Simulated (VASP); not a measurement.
A run of VASP 6.6.1 is set up as follows.

Contents of INCAR:

```
SYSTEM = YN
PREC = Accurate
ENCUT = 600
EDIFF = 1E-6
ISMEAR = 0
SIGMA = 0.01
LREAL = .False.
LASPH = .True.
NELM = 120
ALGO = Normal
ISIF = 2
LWAVE = .False.
LCHARG = .False.
GGA = PS
NBANDS = 15
GGA_COMPAT = .False.
```

The input KPOINTS:

```
Automatic mesh
0
Gamma
  10 10 10
  0 0 0
```

File POSCAR:

```
YN
1.0
    0.0000000000      2.4526188226      2.4213580403
    2.4526188226      0.0000000000      2.4213580403
    2.4526188226      2.4526188226      0.0000000000
Y N
1 1
Direct
    0.0000000000      0.0000000000      0.0000000000
    0.5000000000      0.5000000000      0.5000000000
```

Potentials or basis: VASP PAW PBE potentials, release 64 (Y_sv, N).

Command:

```bash
$ cat potpaw_PBE.64/Y_sv/POTCAR potpaw_PBE.64/N/POTCAR > POTCAR
$ mpirun -np 1 vasp_std > vasp.out
```

Task: Estimate the band gap on the k mesh.

Result: 0.04 eV, indirect (least direct gap 0.46 eV).

Task: What does it give for the pressure?

Result: -3.0 GPa.

Stress tensor (GPa, compression positive):
```
-4.03  0.00  0.00
 0.00 -4.03  0.00
 0.00  0.00 -0.86
```

Caveat: the cell differs from its parent crystal (strained cell); the PAW data sets were made with another functional, which shifts forces and pressure a little. A k mesh can miss the band edges.

The PBEsol single point behind this (2 atoms in its input) took 73 s of wall time on one MPI rank of AMD EPYC 7R13. The host was shared with other jobs.
